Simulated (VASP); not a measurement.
Si8O, 9 atoms in the cell. The cell holds a slab with vacuum, 9 atoms: a = 3.816 Å, b = 6.313 Å, c = 21.232 Å, α = 90.00°, β = 90.00°, γ = 90.00°. 

```yaml
Program: VASP 6.6.1
Task: single point
Functional: PBE
Dispersion: D3(BJ)
Potentials_or_basis: VASP PAW PBE potentials, release 64 (Si, O)
Cutoff: 520 eV
k_mesh: 7 × 4 × 1
Occupations: gaussian, width 0.05 eV
Spin: collinear spin, ferromagnetic start
Starting_moments: "[0.0, 0.0, 0.0, 0.0, 0.0, 0.0, 0.0, 0.0, 2.0] μB"
Dipole_correction: yes
Further_INCAR_settings: ALGO = Normal; EDIFF = 1e-07; NBANDS = 33
```

Potentials or basis: VASP PAW PBE potentials, release 64 (Si, O).

Command:

```console
$ cat potpaw_PBE.64/Si/POTCAR potpaw_PBE.64/O/POTCAR > POTCAR
$ mpirun -np 1 vasp_std > vasp.out
```

Hardware: 1 thread of Intel(R) Xeon(R) Platinum 8488C (Sapphire Rapids) (shared host).

Question: How long does it take, and how much memory?

Answer: Wall time 19 min on 1 thread of Intel(R) Xeon(R) Platinum 8488C (Sapphire Rapids), with other jobs on the host, peak memory 0.86 GiB. Counts: scf iterations 40, k points 15.
